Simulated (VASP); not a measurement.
Here is a VASP 6.6.1 calculation.

File INCAR:

```
ALGO = Normal
EDIFF = 1E-6
ENCUT = 520
GGA = PE
GGA_COMPAT = F
ISIF = 2
ISMEAR = -1
ISPIN = 2
LASPH = T
LCHARG = F
LORBIT = 11
LREAL = Auto
LWAVE = F
MAGMOM = 0.01 0.01 0.01 0.01 0.01 0.01 0.01 0.01 0.25 0.01 0.01 0 0.01 0.01 0.01 0 0 0.01 0 0 -0.01 0 0 0 -0.01 0.01 0.01 0 -0.01 0.01 0 0.14 0
NBANDS = 91
NELECT = 131.0
NELM = 200
NUPDOWN = 1.0
PREC = Accurate
SIGMA = 0.01
```

Contents of KPOINTS:

```
k-points
0
Gamma
  1 1 1
```

Contents of POSCAR:

```
HC31N
1.0
   -3.5716218665      3.5716218665      3.5716218665
    3.5716218665     -3.5716218665      3.5716218665
    3.5716218665      3.5716218665     -3.5716218665
C N H
31 1 1
Direct
    0.0045232488     -0.0060831272      0.0033010202
    0.0007145575      0.2511727544      0.7394850008
    0.0040569320      0.5036002340      0.5012406857
    0.0021973767      0.7541760594      0.2540617566
    0.2538440145      0.0028484027      0.7498924400
    0.2519023150      0.2554743188      0.5021985296
    0.1828853193      0.4339523950      0.1816688197
    0.2552870200      0.7541621670      0.0009663872
    0.5003579264      0.0360894580      0.4991259606
    0.5034368196      0.2554689836      0.2506664256
    0.5024622855      0.5035981735      0.0028255072
    0.5138408505      0.7525220420      0.7546415130
    0.7511230604      0.0028509674      0.2526113145
    0.7407253514      0.2511763665     -0.0005062220
    0.7548814943      0.5038437772      0.7536539567
    0.7558938765      0.7525053888      0.5125905118
    0.0073883104      0.0010730756      0.7508423164
    0.0003815298      0.2525183523      0.4956120598
   -0.0063744967      0.5033448381      0.2510495875
    0.0023202767      0.7491697168      0.0011008772
    0.2537161887      0.0072862219      0.5010329823
    0.2535743970      0.2465708066      0.2523448286
    0.2522558969      0.5033235689     -0.0075971414
    0.2568218614      0.7538143085      0.7488416864
    0.5022661283      0.0072729031      0.2524720491
    0.4968605600      0.2525276789     -0.0008397197
    0.5048191790      0.5032421223      0.7554359724
    0.7520715486      0.0010747235      0.0061481954
    0.7473676420      0.2547133512      0.7461385959
    0.7566856250      0.5032353543      0.5035868015
    0.7500771217      0.7538264728      0.2556178774
    0.5353777522      0.7480602600      0.5341294055
    0.0139803018      0.2667744185      0.0127870939
```

Potentials or basis: VASP PAW PBE potentials, release 64 (C, N, H).

Launch:

```console
$ cat potpaw_PBE.64/C/POTCAR potpaw_PBE.64/N/POTCAR potpaw_PBE.64/H/POTCAR > POTCAR
$ mpirun -np 1 vasp_gam > vasp.out
```

Problem. Estimate the largest force.

Solution. 0.829 eV/Å.

Forces on the atoms (eV/Å):
```
C    0.229 -0.390  0.230
C   -0.086  0.118 -0.152
C    0.196 -0.417  0.327
C   -0.038  0.346  0.043
C   -0.135 -0.253 -0.110
C    0.269 -0.140  0.023
C    0.566  0.221  0.565
C    0.043  0.342 -0.037
C   -0.525  0.116 -0.522
C    0.021 -0.139  0.271
C    0.324 -0.417  0.200
C    0.439  0.407 -0.340
C   -0.116 -0.255 -0.137
C   -0.145  0.113 -0.088
C   -0.148  0.134 -0.141
C   -0.330  0.413  0.434
C   -0.321 -0.209  0.107
C   -0.346  0.403  0.058
C    0.185  0.035  0.063
C   -0.302  0.209 -0.299
C   -0.025 -0.065 -0.149
C   -0.126  0.135 -0.129
C    0.060  0.036  0.190
C   -0.157  0.032  0.139
C   -0.144 -0.069 -0.026
C    0.055  0.404 -0.345
C    0.181 -0.160  0.006
C    0.109 -0.209 -0.329
C    0.194 -0.033  0.195
C    0.007 -0.165  0.176
C    0.136  0.026 -0.154
N    0.186 -0.329  0.185
H   -0.256 -0.239 -0.255
```

Caveat: the k points lie up to 1.24 Å⁻¹ apart, too coarse for converged energies, forces and pressures; the cell carries a net charge on a neutralising background, which shifts energy and pressure; the total moment is fixed, so each spin has its own Fermi level and the state may be an excited one.

Cost: the PBE single point behind this (33 atoms in its input) took 3.5 min on one MPI rank of Intel Xeon (Emerald Rapids). The host was shared with other jobs.
